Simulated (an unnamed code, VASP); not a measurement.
This is a calculation of MoS2 for the unnamed code.

File input.yaml:

```yaml
crystal:
  lattice:
    - [3.2274645616, 0.0, 0.0]
    - [-1.6137322808, 2.7950663001, 0.0]
    - [0.0, 0.0, 6.31247342]
  atoms:
    - { symbol: Mo, position: [0.0, 0.0, 0.5] }
    - { symbol: S, position: [0.6666666667, 0.3333333333, 0.74468068] }
    - { symbol: S, position: [0.3333333333, 0.6666666667, 0.25531932] }
hamiltonian:
  xc: { exchange: pbe, correlation: pbe, exx: { coeff: 0.1, omega: 0.2 } }
  pseudopotentials: { kind: paw }
kpoints:
  mp_grid: { grid: [5, 5, 2] }
scf:
  occupations: { method: fermi_dirac, width: 0.05 }
output:
  forces: true
  stress: true
  eigenvalues: true
```

Potentials or basis: unnamed-code PAW.

Command:

```sh
$ dft run input.yaml --threads 2 --pin off --max-ram 5632MiB --backend cpu --events-out ev --progress --plain --runs-dir out
```

Translate it to VASP 6.6.1. Potentials there: VASP PAW PBE potentials, release 64 (Mo_sv, S).

As run (the cutoff follows the program's own potentials):

The input POSCAR:

```
MoS2
1.0
    3.2274645616      0.0000000000      0.0000000000
   -1.6137322808      2.7950663001      0.0000000000
    0.0000000000      0.0000000000      6.3124734200
Mo S
1 2
Direct
    0.0000000000      0.0000000000      0.5000000000
    0.6666666667      0.3333333333      0.7446806800
    0.3333333333      0.6666666667      0.2553193200
```

Contents of INCAR.step1:

```
PREC = Accurate ; ENCUT = 520
EDIFF = 1E-5 ; ISMEAR = -1
SIGMA = 0.05 ; LREAL = F
LASPH = T ; NELM = 80
ALGO = Normal ; ISIF = 2
LWAVE = T ; LCHARG = F
NBANDS = 20 ; GGA = PE
```

Contents of INCAR.step2:

```
PREC = Accurate ; ENCUT = 520
EDIFF = 1E-6 ; ISMEAR = -1
SIGMA = 0.05 ; LREAL = F
LASPH = T ; NELM = 80
ALGO = Normal ; ISIF = 2
LWAVE = F ; LCHARG = F
GGA = PE ; LHFCALC = T
AEXX = 0.1 ; HFSCREEN = 0.2
PRECFOCK = Normal ; NBANDS = 20
ISTART = 1
```

The input KPOINTS:

```
regular mesh
0
Gamma
  5 5 2
```

Potentials or basis: VASP PAW PBE potentials, release 64 (Mo_sv, S).

Launch:

```sh
$ cat potpaw_PBE.64/Mo_sv/POTCAR potpaw_PBE.64/S/POTCAR > POTCAR
$ cp INCAR.step1 INCAR
$ mpirun -np 1 vasp_std > vasp.out
$ cp INCAR.step2 INCAR
$ mpirun -np 1 vasp_std > vasp.out
```

Both were run:

|  | VASP | unnamed code | unnamed code less VASP |
| --- | --- | --- | --- |
| gap on the k mesh at the Fermi level (eV) | none | none | - |
| pressure (GPa) | -0.7 | -0.6 | +0.14 |
| traceless stress, the component that is largest in VASP (GPa) | 0.15 | 0.16 | +0.008 |
| rms of the force components (eV/Å) | 0.041 | 0.035 | -0.0061 |

VASP's potentials were made for PBE, not for PBE-based screened hybrid. Atom by atom the forces differ by 0.006 eV/Å (rms over components). A gap of «none» marks a metal or a gap that the smearing closes. The functional is the same, so the differences come from potentials, cutoffs and numerics.

The k mesh is coarse, so the values compare programs but aren't converged.

Time and hardware:

|  | unnamed code | VASP |
| --- | --- | --- |
| wall time | 8.1 s | not given |
| run on | 2 threads | 1 core |
| processor | Intel Xeon 6975P-C (Granite Rapids) | Intel Xeon 6975P-C (Granite Rapids) |
| launch command | `dft run input.yaml --threads 2 --pin off --max-ram 5632MiB --backend cpu --events-out ev --progress --plain --runs-dir out` | `mpirun -np 1 vasp_std > vasp.out` |

Each time is that of a single run on a shared host, so it is rough. A run may also have computed things that aren't shown. The unnamed code was a development build.
